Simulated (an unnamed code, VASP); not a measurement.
# Si in VASP and in the unnamed code

```
Si
1.0
     7.20013   -1.86585   -0.00496
     7.20013    1.86585   -0.00496
    -0.78242    0.00000    6.31989
Si
8
Direct
  0.05566 0.05566 0.87412
  0.94434 0.94434 0.12588
  0.55923 0.55923 0.65364
  0.44077 0.44077 0.34636
  0.21289 0.21289 0.05707
  0.78711 0.78711 0.94293
  0.72703 0.72703 0.58560
  0.27297 0.27297 0.41440
```

Change from the starting cell: strain +0.0350 x Voigt [1, -1, 0, 0, 0, 0], atoms carried along.

Alike in both runs: task single point; functional PBE; k mesh 10 × 10 × 6; occupations gaussian, width 0.03 eV; no spin polarisation.

|  | VASP | unnamed code |
| --- | --- | --- |
| version | VASP 6.6.1 | unnamed code |
| potentials or method | VASP PAW PBE potentials, release 64 (Si) | scalar-relativistic, plane waves, PAW |
| plane-wave cutoff (eV) | 520 | 420 |
| valence electrons in the cell | 32 | 32 |

The unnamed code gave:

| Quantity | Value |
| --- | --- |
| gap on the k mesh at the Fermi level (eV) | 0.62 |
| least direct gap on the mesh (eV) | 0.97 |
| pressure (GPa) | 0.6 |
| traceless stress, the component that is largest in VASP (GPa) | 6.05 |
| rms of the force components (eV/Å) | 0.308 |

Task: What did VASP give for the same quantities?

Result: gap on the k mesh at the Fermi level (eV): 0.62; least direct gap on the mesh (eV): 0.97; pressure (GPa): 0.5; traceless stress, the component that is largest in VASP (GPa): 6.07; rms of the force components (eV/Å): 0.306.

Atom by atom the forces differ by 0.003 eV/Å (rms over components).

Run times:

- unnamed code: 34 s of wall time on 2 threads of an Intel Xeon at 2.7 GHz, started by `dft run input.yaml --threads 2 --pin off --max-ram 5120MiB --backend cpu --events-out ev --progress --plain --runs-dir out`.

Each run was timed once on a host shared with other jobs, which can slow it. A time includes anything else that the run computed. The unnamed code was a development build. These times show the scale of the cost.
